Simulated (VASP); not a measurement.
## NaH: single point with LDA

NaH:

```
Na H
1.0
     2.95684   -0.07064   -0.07064
    -0.07064    2.95684   -0.07064
    -0.07064   -0.07064    2.95684
Na H
1 1
Cartesian
  0.0000 0.0000 0.0000
  1.4078 1.4078 1.4078
```

This cell differs from its parent crystal: ratio of the length along [111] to the lengths across it x 0.93, volume and fractional coordinates fixed.

```
Program             : VASP 6.6.1
Task                : single point
Functional          : LDA
Potentials or basis : VASP PAW LDA potentials, release 64 (Na_pv, H)
Cutoff              : 520 eV
k mesh              : 12 × 12 × 12
Occupations         : gaussian, width 0.05 eV
Spin                : no spin polarisation
```

| Item | Value |
| --- | --- |
| Pressure | -2.0 GPa |
| Band gap on the k mesh | 0.64 eV (least direct gap 4.15 eV) |

Stress tensor (GPa, compression positive):
```
-1.97 -0.20 -0.20
-0.20 -1.97 -0.20
-0.20 -0.20 -1.97
```

Levels at points of the mesh, in eV from the valence-band top:
| k point | band 1 | band 2 | band 3 | band 4 | band 5 | band 6 | band 7 | band 8 | band 9 |
| --- | --- | --- | --- | --- | --- | --- | --- | --- | --- |
| (0.00, 0.00, 0.00) | -24.64 | -24.64 | -24.63 | -6.13 | 8.51 | 10.55 | 10.55 | 12.12 | 12.18 |
| (0.50, 0.00, 0.00) | -24.82 | -24.63 | -24.62 | -3.52 | 0.64 | 10.59 | 13.18 | 14.02 | 14.91 |
| (0.50, 0.50, 0.00) | -24.80 | -24.78 | -24.61 | -1.79 | 3.51 | 4.31 | 6.38 | 14.28 | 17.86 |
| (0.50, 0.50, 0.50) | -24.78 | -24.78 | -24.74 | 0.00 | 6.24 | 6.24 | 7.23 | 8.23 | 8.23 |

It took 21 s on 1 thread of Intel(R) Xeon(R) Platinum 8259CL CPU @ 2.50GHz (Skylake/Cascade Lake) (shared host), peak memory 0.15 GiB.

 A k mesh can miss the band edges.
